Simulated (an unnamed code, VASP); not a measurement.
One calculation of Ag, two programs

```
Ag
1.0
     0.00000    2.96501    2.96501
     2.96501    0.00000    2.96501
     2.96501    2.96501    0.00000
Ag
2
Cartesian
  0.7413 0.7413 0.7413
  5.1888 5.1888 5.1888
```

Alike in both runs: functional LDA; k mesh 10 × 10 × 10; occupations fermi-dirac, width 0.1 eV; no spin polarisation.

The unnamed code relaxed the structure, and its values are those at the end. VASP's run is a single point on that final structure, the one shown.

|  | VASP | unnamed code |
| --- | --- | --- |
| version | VASP 6.6.1 | unnamed code |
| potentials or method | VASP PAW LDA potentials, release 64 (Ag), cutoff 520 eV | plane waves (420 eV) with PAW, scalar-relativistic |
| valence electrons in the cell | 22 | 38 |

|  | VASP | unnamed code | unnamed code less VASP |
| --- | --- | --- | --- |
| pressure (GPa) | 0.0 | 0.0 | -0.02 |

LDA's correlation is that of Perdew and Zunger in VASP and of Perdew and Wang (1992) in the unnamed code. VASP's potentials hold 22 valence electrons a cell and the unnamed code's 38, so a difference there can come from the potentials and not from the codes.
